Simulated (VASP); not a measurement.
# SbAuCl4 (I-4) in VASP: settings compared, part 2 of 2

VASP 6.6.1.

### 3 Single point, r2SCAN+rVV10

This run uses another cell than the first one, of 27.26 Å³/atom.

File POSCAR:

```
SbAuCl4
1.0
   -2.8173751304      2.8173751304      5.1516582014
    2.8173751304     -2.8173751304      5.1516582014
    2.8173751304      2.8173751304     -5.1516582014
Sb Au Cl
1 1 4
Direct
    0.0000000000      0.0000000000      0.0000000000
    0.7500000000      0.2500000000      0.5000000000
    0.1726499459      0.6230142179      1.0492761701
    0.5737380478      0.1233737758     -0.0492761701
    0.8766262242      0.8273500541      0.4503642720
    0.3769857821      0.4262619522      0.5496357280
```

File INCAR.step1:

```
SYSTEM = SbAuCl4
PREC = Accurate
ENCUT = 550
ISMEAR = -1
SIGMA = 0.03
LREAL = .False.
LASPH = .True.
NELM = 120
NBANDS = 31
GGA = PE
ALGO = Normal
EDIFF = 1E-5
LWAVE = .True.
LCHARG = .False.
GGA_COMPAT = .False.
```

File INCAR.step2:

```
SYSTEM = SbAuCl4
PREC = Accurate
ENCUT = 550
EDIFF = 1E-6
ISMEAR = -1
SIGMA = 0.03
LREAL = .False.
LASPH = .True.
NELM = 120
ALGO = Normal
ISIF = 2
LWAVE = .False.
LCHARG = .False.
METAGGA = R2SCAN
LMIXTAU = .True.
LUSE_VDW = .True.
IVDW_NL = 2
BPARAM = 11.95
CPARAM = 0.0093
NBANDS = 31
ISTART = 1
GGA_COMPAT = .False.
```

File KPOINTS:

```
regular mesh
0
Gamma
  6 6 6
  0 0 0
```

Potentials or basis: VASP PAW PBE potentials, release 64 (Sb, Au, Cl).

Launch:

```
$ cat potpaw_PBE.64/Sb/POTCAR potpaw_PBE.64/Au/POTCAR potpaw_PBE.64/Cl/POTCAR > POTCAR
$ cp INCAR.step1 INCAR
$ mpirun -np 1 vasp_std > vasp.out
$ cp INCAR.step2 INCAR
$ mpirun -np 1 vasp_std > vasp.out
```

OUTCAR:

```text
SYSTEM = SbAuCl4
   PREC = Accurate
   ENCUT = 550
   EDIFF = 1E-6
   ISMEAR = -1
   LREAL = .False.
   LASPH = .True.
   NELM = 120
   ISIF = 2
   METAGGA = R2SCAN
   IVDW_NL = 2
   BPARAM = 11.95
   ISTART = 1

 ion  position               nearest neighbor table
   1  0.000  0.000  0.000-   5 2.56   3 2.56   4 2.56   6 2.56
   2  0.750  0.250  0.500-   5 2.54   3 2.54   6 2.54   4 2.54
   3  0.173  0.623  0.049-   2 2.54   1 2.56
   4  0.574  0.123  0.951-   2 2.54   1 2.56
   5  0.877  0.827  0.450-   2 2.54   1 2.56
   6  0.377  0.426  0.550-   2 2.54   1 2.56

  LATTYP: Found a body centered tetragonal cell.
 ALAT       =     5.6347502608
 C/A-ratio  =     1.8285311551

  Lattice vectors:

 A1 = (  -2.8173751304,   2.8173751304,   5.1516582014)
 A2 = (   2.8173751304,  -2.8173751304,   5.1516582014)
 A3 = (   2.8173751304,   2.8173751304,  -5.1516582014)

Analysis of symmetry for initial positions (statically):
=====================================================================
 Subroutine PRICEL returns:
 Original cell was already a primitive cell.

 Routine SETGRP: Setting up the symmetry group for a
 body centered tetragonal supercell.

 Subroutine GETGRP returns: Found  4 space group operations
 (whereof  4 operations were pure point group operations)
 out of a pool of 16 trial point group operations.

The static configuration has the point symmetry S_4 .

Analysis of symmetry for dynamics (positions and initial velocities):
=====================================================================
 Subroutine PRICEL returns:
 Original cell was already a primitive cell.

 Routine SETGRP: Setting up the symmetry group for a
 body centered tetragonal supercell.

 Subroutine GETGRP returns: Found  4 space group operations
 (whereof  4 operations were pure point group operations)
 out of a pool of 16 trial point group operations.

The dynamic configuration has the point symmetry S_4 .

 Subroutine INISYM returns: Found  4 space group operations
 (whereof  4 operations are pure point group operations),
 and found     1 'primitive' translations

----------------------------------------------------------------------------------------

                                     Primitive cell

  volume of cell :     163.5673

  direct lattice vectors                    reciprocal lattice vectors
    -2.817375130  2.817375130  5.151658201     0.000000000  0.177470155  0.097056128
     2.817375130 -2.817375130  5.151658201     0.177470155  0.000000000  0.097056128
     2.817375130  2.817375130 -5.151658201     0.177470155  0.177470155  0.000000000

  length of vectors
     6.512663624  6.512663624  6.512663624     0.202275920  0.202275920  0.250980700

  position of ions in fractional coordinates (direct lattice)
     0.000000000  0.000000000  0.000000000
     0.750000000  0.250000000  0.500000000
     0.172649946  0.623014218  0.049276170
     0.573738048  0.123373776  0.950723830
     0.876626224  0.827350054  0.450364272
     0.376985782  0.426261952  0.549635728

  ion indices of the primitive-cell ions
   primitive index   ion index
[... 32 lines left out ...]

 Following reciprocal coordinates:
            Coordinates               Weight
  0.000000  0.000000  0.000000      1.000000
  0.166667  0.000000 -0.000000      8.000000
  0.333333 -0.000000  0.000000      8.000000
  0.500000  0.000000 -0.000000      4.000000
  0.166667  0.166667  0.000000      8.000000
  0.333333  0.166667  0.000000      8.000000
[... 16 lines left out ...]
  0.333333 -0.333333  0.166667      4.000000
 -0.166667  0.333333  0.166667      8.000000
 [... further k-points ...]
   k-points           NKPTS =     36   k-points in BZ     NKDIM =     36   number of bands    NBANDS=     31
   number of dos      NEDOS =    301   number of ions     NIONS =      6
   total plane-waves  NPLWV = 125000
   dimension x,y,z NGX =    50 NGY =   50 NGZ =   50
   dimension x,y,z NGXF=   100 NGYF=  100 NGZF=  100
   ions per type =               1   1   4
   NGX,Y,Z   is equivalent  to a cutoff of  12.76, 12.76, 12.76 a.u.
   NGXF,Y,Z  is equivalent  to a cutoff of  25.53, 25.53, 25.53 a.u.
 SYSTEM =  SbAuCl4
   PREC   = accura    normal or accurate (medium, high low for compatibility)
   ISTART =      1    job   : 0-new  1-cont  2-samecut
   ICHARG =      0    charge: 1-file 2-atom 10-const
   ISPIN  =      1    spin polarized calculation?
   LNONCOLLINEAR =      F non collinear calculations
   LSORBIT =      F    spin-orbit coupling
   LASPH  =      T    aspherical Exc in radial PAW
   ENCUT  =  550.0 eV  40.42 Ry    6.36 a.u.  12.45 12.45 12.45*2*pi/ulx,y,z
   NELM   =    120;   NELMIN=  2; NELMDL=  0     # of ELM steps
   EDIFF  = 0.1E-05   stopping-criterion for ELM
   LREAL  =      F    real-space projection
   EDIFFG = 0.1E-04   stopping-criterion for IOM
   NSW    =      0    number of steps for IOM
   IBRION =     -1    ionic relax: 0-MD 1-quasi-New 2-CG
   NFREE  =      0    steps in history (QN), initial steepest desc. (CG)
   ISIF   =      2    stress and relaxation
   ISYM   =      2    0-nonsym 1-usesym 2-fastsym
   POTIM  = 0.5000    time-step for ionic-motion
   TEBEG  =    0.0;   TEEND  =   0.0 temperature during run
   PSTRESS=    0.0 pullay stress
   NELECT =      44.0000    total number of electrons
   NUPDOWN=      -1.0000    fix difference up-down
   EMIN   =  10.00;   EMAX   =-10.00  energy-range for DOS
   EFERMI =   0.00;   METHOD = LEGACY
   ISMEAR =    -1;   SIGMA  =   0.03  broadening in eV -4-tet -1-fermi 0-gaus
   EFERMI_NEDOS =   21; number of points for ismear=-14 and -15
   IALGO  =     38    algorithm
   IMIX   =      4    mixing-type and parameters
     AMIX     =   0.40;   BMIX     =  1.00
     AMIX_MAG =   1.60;   BMIX_MAG =  1.00
  volume/ion in A,a.u.               =      27.26       183.97
  Fermi-wavevector in a.u.,A,eV,Ry     =   1.056802  1.997066 15.195399  1.116830
  Thomas-Fermi vector in A             =   2.192051
   LORBIT       =      0    0 simple, 1 ext, 2 COOP (PROOUT), +10 PAW based schemes
   METAGGA = R2SCAN    functional components
   LHFCALC =     F    Hartree Fock is set to
   AEXX    =    0.0000 exact exchange contribution
   IVDW_NL    =     2    kernel type
   BPARAM     =11.9500
   IVDW    =     0    specifies the selected vdW correction
   LEPSILON=     F    determine dielectric tensor
   LRPA    =     F    only Hartree local field effects (RPA)
 non-spin polarized calculation
  energy-cutoff  :      550.00
  volume of cell :      163.57
 maximum number of plane-waves:      4821
 NGX is ok and might be reduce to    50
   NGX = 25   NGY = 25   NGZ = 25

 number of electron      44.0000002 magnetization

 Free energy of the ion-electron system (eV)
  ---------------------------------------------------
  ext. energy  EPLUGINS =         0.00000000
  ---------------------------------------------------
  free energy    TOTEN  =      -102.13627034 eV

  energy without entropy =     -102.13627034  energy(sigma->0) =     -102.13627034

 E-fermi :   2.5245     XC(G=0):  -9.1804

 val. band max:        1.8750892498   @ k =  -0.3333   0.3333   0.3333
 cond. band min:       4.0128871895   @ k =   0.5000   0.5000   0.5000
 fundamental gap:      2.1377979397
 Fermi energy:         2.5245170686

 k-point     1 :       0.0000    0.0000    0.0000
  band No.  band energies     occupation
      1     -14.0243      2.00000
      2     -13.2391      2.00000
      3     -13.2391      2.00000
      4     -13.1825      2.00000
      5      -7.0126      2.00000
      6      -2.8890      2.00000
[... 805 lines left out ...]
     30      10.4365      0.00000
     31      10.8692      0.00000

 [... further k-points ...]

------------------------ aborting loop because EDIFF is reached ----------------------------------------

  FORCE on cell =-STRESS in cart. coord.  units (eV):
  Direction    XX          YY          ZZ          XY          YZ          ZX
  --------------------------------------------------------------------------------------
  -------------------------------------------------------------------------------------
  Total       -0.0760824     -0.0760824     -0.0591197      0.0000003      0.0000000      0.0000000
  in kB       -0.7452436     -0.7452436     -0.5790903      0.0000034      0.0000000      0.0000000
  external PRESSURE =      -0.6898592 kB  Pullay stress =       0.0000000 kB

 VOLUME and BASIS-vectors are now :
 -----------------------------------------------------------------------------
  energy-cutoff  :      550.00
  volume of cell :      163.57
      direct lattice vectors                 reciprocal lattice vectors
    -2.817375130  2.817375130  5.151658201     0.000000000  0.177470155  0.097056128
     2.817375130 -2.817375130  5.151658201     0.177470155  0.000000000  0.097056128
     2.817375130  2.817375130 -5.151658201     0.177470155  0.177470155  0.000000000

 POSITION                                       TOTAL-FORCE (eV/Angst)
 -----------------------------------------------------------------------------------
      0.00000      0.00000      0.00000         0.000000      0.000000      0.000000
      0.00000      2.81738      2.57583         0.000000      0.000000      0.000000
      1.40767     -1.13002      3.84514         0.010829     -0.007749      0.008442
      1.40970      3.94739     -1.30652        -0.010829      0.007749      0.008442
      1.13002      1.40767      6.45818         0.007749      0.010829     -0.008442
      1.68736      1.40970      1.30652        -0.007749     -0.010829     -0.008442
 -----------------------------------------------------------------------------------
    total drift:                               -0.000000     -0.000000     -0.000000

  FREE ENERGIE OF THE ION-ELECTRON SYSTEM (eV)
  ---------------------------------------------------
  free  energy   TOTEN  =      -102.1362703404 eV

  energy  without entropy=     -102.1362703404  energy(sigma->0) =     -102.13627034
```

Wall time 42 min (1 thread of Intel Xeon 8259CL, shared host); peak memory 0.95 GiB.

What came out:

```yaml
Free_energy: -102.1363 eV
Pressure: -0.1 GPa
Largest_force: 0.016 eV/Å
Band_gap_on_the_k_mesh: 2.14 eV (least direct gap 2.24 eV)
```

Forces in eV/Å, atoms in the order of the input:
```
Sb   0.000  0.000  0.000
Au   0.000  0.000  0.000
Cl   0.011 -0.008  0.008
Cl  -0.011  0.008  0.008
Cl   0.008  0.011 -0.008
Cl  -0.008 -0.011 -0.008
```

Caveat: the PAW data sets were made with another functional, which shifts forces and pressure a little; spin-orbit coupling is left out, which moves the levels of the heavy elements. A k mesh can miss the band edges.
